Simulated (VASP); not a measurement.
Here is a VASP 6.6.1 calculation.

Contents of INCAR:

```
  PREC = Accurate
  ENCUT = 520
  EDIFF = 1E-6
  ISMEAR = -1
  SIGMA = 0.05
  LREAL = F
  LASPH = T
  NELM = 80
  ALGO = Normal
  ISIF = 2
  LWAVE = F
  LCHARG = F
  GGA = PS
  IBRION = 2
  NSW = 45
  EDIFFG = -0.08
  LUSENCCL = F
```

The input KPOINTS:

```
regular mesh
0
Gamma
  3 2 3
```

POSCAR

```
Zn12H
1.0
    5.3200000000      0.0000000000      0.0000000000
   -3.9900000000      6.9108830000      0.0000000000
    0.0000000000      0.0000000000      4.9369600000
Zn H
12 1
Direct
    0.0000000000      0.0000000000      0.0000000000
    0.1666667000      0.2222222000      0.5000000000
    0.0000000000      0.3333333000      0.0000000000
    0.1666667000      0.5555556000      0.5000000000
    0.0000000000      0.6666667000      0.0000000000
    0.1666667000      0.8888889000      0.5000000000
    0.5000000000      0.0000000000      0.0000000000
    0.6666667000      0.2222222000      0.5000000000
    0.5000000000      0.3333333000      0.0000000000
    0.6666667000      0.5555556000      0.5000000000
    0.5000000000      0.6666667000      0.0000000000
    0.6666667000      0.8888889000      0.5000000000
    0.8254291000      0.7767901000      0.7446062000
```

Potentials or basis: VASP PAW PBE potentials, release 64 (Zn, H).

Command:

```sh
$ cat potpaw_PBE.64/Zn/POTCAR potpaw_PBE.64/H/POTCAR > POTCAR
$ mpirun -np 1 vasp_std > vasp.out
```

Question: Predict the energy gained by relaxing.

Answer: 29.6 meV/atom.

Question: Predict the band gap on the k mesh.

Answer: Zero (an odd number of electrons rules out a gap without spin polarisation).

Final structure:
```xyz
13
Lattice="5.3200 0.0000 0.0000 -3.9900 6.9109 0.0000 0.0000 0.0000 4.9370" Properties=species:S:1:pos:R:3 pbc="T T T"
Zn    0.1703    0.1105    0.1463
Zn    0.0500    1.5511    2.6424
Zn   -1.2225    2.3727    4.8589
Zn   -1.3697    3.7570    2.3191
Zn   -2.5583    4.7012    0.0392
Zn   -2.5506    6.1569    2.6162
Zn    2.7926    0.1030    4.9215
Zn    2.6953    1.5083    2.5478
Zn    1.4597    2.3762    4.8860
Zn    1.3950    3.8008    2.3807
Zn    0.0852    4.6255    0.2337
Zn    0.0603    6.2581    2.2538
H     0.2846    4.9051    3.4522
```

Caveat: the k points lie up to 0.45 Å⁻¹ apart, too coarse for converged energies and pressures of a metal.

The PBEsol relaxation behind this (13 atoms in its input) took 37 min (wall time) on one NVIDIA H100 GPU, with one MPI rank of AMD EPYC 7R13 (Zen 3). The host and GPU were shared, so the time is rough.
